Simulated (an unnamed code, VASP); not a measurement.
P in VASP and in the unnamed code

```xyz
4
Lattice="1.6338 -5.0682 0.0000 1.6338 5.0682 0.0000 0.0000 0.0000 4.3231" Properties=species:S:1:pos:R:3 pbc="T T T"
P     1.6338    4.0010    4.0080
P     1.6338   -1.0672    2.4766
P     1.6338   -4.0010    0.3150
P     1.6338    1.0672    1.8465
```

Change from the starting cell: strain -0.015 along x and y, +0.030 along z, atoms carried along.

Alike in both runs: task single point; functional PBEsol; k mesh 16 × 16 × 12; occupations gaussian, width 0.15 eV; no spin polarisation.

```csv
,VASP,unnamed code
version,VASP 6.6.1,unnamed code
potentials or method,"VASP PAW PBE potentials, release 64 (P)","scalar-relativistic, plane waves, PAW"
plane-wave cutoff (eV),520,420
valence electrons in the cell,20,20
```

```csv
,VASP,unnamed code,unnamed code less VASP
gap on the k mesh at the Fermi level (eV),none,none,-
pressure (GPa),0.3,0.4,+0.08
"traceless stress, the component that is largest in VASP (GPa)",-2.98,-2.97,+0.004
rms of the force components (eV/Å),0.251,0.247,-0.0050
```

VASP's potentials were made for PBE, not for PBEsol. Atom by atom the forces differ by 0.019 eV/Å (rms over components). A gap of «none» marks a metal or a gap that the smearing closes. With one functional, cell and mesh, what is left measures potentials, basis and numerics.

Time and hardware:

|  | VASP | unnamed code |
| --- | --- | --- |
| wall time | not given | 6.2 s |
| run on | 1 core | 2 threads |
| processor | Intel Xeon 8259CL | AMD EPYC 9R45 (Zen 5) |
| launch command | `mpirun -np 1 vasp_std > vasp.out` | `dft run input.yaml --threads 2 --pin off --max-ram 5120MiB --backend cpu --events-out ev --progress --plain --runs-dir out` |

Each run was timed once on a host shared with other jobs, which can slow it. A time includes anything else that the run computed. The unnamed code was a development build. These times show the scale of the cost.
